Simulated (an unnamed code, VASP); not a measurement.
Ba5Y3 in VASP and in the unnamed code

File INCAR:

```
SYSTEM = Ba5Y3
PREC = Accurate ; ENCUT = 600
EDIFF = 1E-6 ; ISMEAR = 0
SIGMA = 0.1 ; LREAL = .FALSE.
LASPH = .TRUE. ; NELM = 60
ALGO = Fast ; ISIF = 3
LWAVE = .FALSE. ; LCHARG = .FALSE.
GGA = PE ; IBRION = 2
NSW = 90 ; EDIFFG = -0.04
```

KPOINTS

```
Automatic mesh
0
G
  3 3 4
  0 0 0
```

Contents of POSCAR:

```
Ba5Y3
1.0
    6.4908283600      0.0000000000      0.0000000000
   -3.2454141800      5.6212222500      0.0000000000
    0.0000000000      0.0000000000      7.3109497100
Ba Y
5 3
Direct
    0.5000000000      0.0000000000      0.0000000000
    0.0000000000      0.5000000000      0.0000000000
    0.5000000000      0.5000000000      0.0000000000
    0.0000000000      0.0000000000      0.0000000000
    0.0000000000      0.0000000000      0.5000000000
    0.5000000000      0.0000000000      0.5000000000
    0.0000000000      0.5000000000      0.5000000000
    0.5000000000      0.5000000000      0.5000000000
```

Input for the unnamed code:

```yaml
crystal:
  lattice:
    - [6.49082836, 0.0, 0.0]
    - [-3.24541418, 5.62122225, 0.0]
    - [0.0, 0.0, 7.31094971]
  atoms:
    - { symbol: Ba, position: [0.5, 0.0, 0.0] }
    - { symbol: Ba, position: [0.0, 0.5, 0.0] }
    - { symbol: Ba, position: [0.5, 0.5, 0.0] }
    - { symbol: Ba, position: [0.0, 0.0, 0.0] }
    - { symbol: Ba, position: [0.0, 0.0, 0.5] }
    - { symbol: "Y", position: [0.5, 0.0, 0.5] }
    - { symbol: "Y", position: [0.0, 0.5, 0.5] }
    - { symbol: "Y", position: [0.5, 0.5, 0.5] }
basis:
  ecutwfc: 420
kpoints:
  mp_grid: { grid: [3, 3, 4] }
hamiltonian:
  xc: pbe
scf:
  occupations: { method: gaussian, width: 0.1 }
  lower_state_search: "off"
output:
  forces: true
  stress: true
  eigenvalues: true
relax:
  adjacent_minimum: "off"
  f_tol: 0.04
  max_steps: 70
  cell: { stress_tol: 0.4 }
```

Alike in both runs: task relaxation of cell and atoms; functional PBE; k mesh 3 × 3 × 4; occupations gaussian, width 0.1 eV; no spin polarisation.

```csv
,VASP,unnamed code
version,VASP 6.6.1,unnamed code
potentials or method,"VASP PAW PBE potentials, release 64 (Ba_sv, Y_sv), cutoff 600 eV","scalar-relativistic, plane waves, PAW"
valence electrons in the cell,83,83
```

VASP gave:

- gap on the k mesh at the Fermi level, each at its own relaxed structure (eV): none
- relaxed volume (Å³/atom): 45.77
- relaxed length of the cell vector where the two differ most in proportion (Å): 7.617

**Question.** Which values does the unnamed code return?

**Answer.** gap on the k mesh at the Fermi level, each at its own relaxed structure (eV): none; relaxed volume (Å³/atom): 44.60; relaxed length of the cell vector where the two differ most in proportion (Å): 7.537.

A gap of «none» marks a metal or a gap that the smearing closes.

The k mesh is coarse, so the values compare programs but aren't converged. Spin-orbit coupling is off throughout. Noted on VASP's run: the volume moved by over 15 %.

Run times:

|  | VASP | unnamed code |
| --- | --- | --- |
| wall time | not given | 54 s |
| run on | 1 core | 1 thread |
| processor | Intel Xeon 6975P-C (Granite Rapids) | AMD EPYC 7B13 (Zen 3) |
| launch command | `mpirun -np 1 vasp_std > vasp.out` | `dft run input.yaml --threads 1 --pin off --max-ram 2560MiB --backend cpu --events-out ev --progress --plain --runs-dir out` |

Each time is that of a single run on a shared host, so it is rough. The unnamed code's time covers its whole relaxation, of 7 steps. The unnamed code was a development build.
